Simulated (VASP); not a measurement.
Write the native input for VASP 6.6.1 that does the following.

```
Task                   : single point
Functional             : PBE
Potentials or basis    : VASP PAW PBE potentials, release 64 (Si, C)
Cutoff                 : 600 eV
k mesh                 : 4 × 4 × 4
Occupations            : gaussian, width 0.1 eV
Spin                   : collinear spin
Starting moments       : [0.0, 0.0, 1.0, 1.0, 1.0, 1.0, 1.0, 1.0] μB
Dipole correction      : no
Further INCAR settings : ALGO = Normal; EDIFF = 1e-06; NBANDS = 30
```

The structure of SiC3 lies in POSCAR:

```
SiC3
1.0
    4.0397863940      0.0000000000      0.0000000000
   -0.0208290100      4.5508946474      0.0000000000
   -0.0235427464     -0.5521429521      5.2040069764
Si C
2 6
Direct
    0.9938011649      0.3206287101      0.1726684737
    0.0061988351      0.6793712899      0.8273315263
    0.4986995259      0.5906557247      0.9099548785
    0.5013004741      0.4093442753      0.0900451215
    0.9996876036      0.9934288896      0.3619397043
    0.9994617645      0.2574323390      0.8054141775
    0.0003123964      0.0065711104      0.6380602957
    0.0005382355      0.7425676610      0.1945858225
```

The input as run:

INCAR

```
  PREC = Accurate
  ENCUT = 600
  EDIFF = 1E-6
  ISMEAR = 0
  SIGMA = 0.1
  LREAL = False
  LASPH = True
  NELM = 200
  ALGO = Normal
  ISIF = 2
  LWAVE = False
  LCHARG = True
  ISPIN = 2
  MAGMOM = 0 0 1 1 1 1 1 1
  LORBIT = 11
  GGA = PE
  LELF = True
  LVHAR = True
  NBANDS = 30
  GGA_COMPAT = False
```

KPOINTS

```
regular mesh
0
Gamma
  4 4 4
```

Potentials or basis: VASP PAW PBE potentials, release 64 (Si, C).

Launch:

```bash
$ cat potpaw_PBE.64/Si/POTCAR potpaw_PBE.64/C/POTCAR > POTCAR
$ mpirun -np 1 vasp_std > vasp.out
```

Results of the run:

```json
{
 "Pressure": "0.1 GPa",
 "Largest force": "0.635 eV/Å",
 "Band gap on the k mesh": "zero (filled and empty bands overlap)",
 "Net moment": "0.00 μB per cell",
 "Valence electrons inside the program's atomic spheres": "Si 1.63; C 2.47, 2.59, 2.50 (each value once)"
}
```

Caveat: the k points lie up to 0.39 Å⁻¹ apart, too coarse for converged energies and pressures of a metal.

It took 4.1 min on 1 thread of Oxide Virtual Turin-like Processor, with other jobs on the host, peak memory 0.32 GiB.
